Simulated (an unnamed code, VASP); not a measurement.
Two plane-wave programs on Ga

Contents of INCAR:

```
  ALGO = Fast
  EDIFF = 1E-6
  ENCUT = 520
  GGA = PS
  ISIF = 2
  ISMEAR = 0
  LASPH = T
  LCHARG = F
  LREAL = F
  LWAVE = F
  NBANDS = 34
  NELM = 80
  PREC = Accurate
  SIGMA = 0.15
```

File KPOINTS:

```
k-points
0
Gamma
  10 10 10
```

Contents of POSCAR:

```
Ga
1.0
    2.2350478178     -3.7986615528     -0.2235047818
    2.2350478178      3.7986615528     -0.2235047818
   -0.4489776120      0.0000000000      4.7142649261
Ga
4
Direct
    0.1559156097      0.8440843903      0.0832479706
    0.6559156097      0.3440843903      0.4167520294
    0.8440843903      0.1559156097      0.9167520294
    0.3440843903      0.6559156097      0.5832479706
```

Input for the unnamed code:

```yaml
crystal:
  lattice:
    - [2.2350478178, -3.7986615528, -0.2235047818]
    - [2.2350478178, 3.7986615528, -0.2235047818]
    - [-0.448977612, 0.0, 4.7142649261]
  atoms:
    - { symbol: Ga, position: [0.1559156097, 0.8440843903, 0.0832479706] }
    - { symbol: Ga, position: [0.6559156097, 0.3440843903, 0.4167520294] }
    - { symbol: Ga, position: [0.8440843903, 0.1559156097, 0.9167520294] }
    - { symbol: Ga, position: [0.3440843903, 0.6559156097, 0.5832479706] }
basis:
  ecutwfc: 420
kpoints:
  mp_grid: { grid: [10, 10, 10] }
hamiltonian:
  xc: pbesol
scf:
  occupations: { method: gaussian, width: 0.15 }
output:
  forces: true
  stress: true
  eigenvalues: true
```

Change from the starting cell: engineering shear strain xz -0.2000, normal strain along z +0.0500.

Alike in both runs: task single point; functional PBEsol; k mesh 10 × 10 × 10; occupations gaussian, width 0.15 eV; no spin polarisation.

|  | VASP | unnamed code |
| --- | --- | --- |
| version | VASP 6.6.1 | unnamed code |
| potentials or method | VASP PAW PBE potentials, release 64 (Ga_d) | scalar-relativistic, plane waves, PAW |
| plane-wave cutoff (eV) | 520 | 420 |
| valence electrons in the cell | 52 | 52 |

|  | VASP | unnamed code | unnamed code less VASP |
| --- | --- | --- | --- |
| gap on the k mesh at the Fermi level (eV) | none | none | - |
| pressure (GPa) | 0.2 | 0.1 | -0.09 |
| traceless stress, the component that is largest in VASP (GPa) | 5.32 | 5.31 | -0.006 |
| rms of the force components (eV/Å) | 0.275 | 0.275 | +0.0001 |

VASP's potentials were made for PBE, not for PBEsol. Atom by atom the forces differ by 0.002 eV/Å (rms over components). A gap of «none» marks a metal or a gap that the smearing closes.

Run times:

- unnamed code: 33 s of wall time on 4 threads of an Intel Xeon at 2.5 GHz (Skylake/Cascade Lake), started by `dft run input.yaml --threads 4 --pin off --max-ram 8192MiB --backend cpu --events-out ev --progress --plain --runs-dir out`.

Each time is that of a single run on a shared host, so it is rough. A time includes anything else that the run computed. The unnamed code was a development build. These times show the scale of the cost.
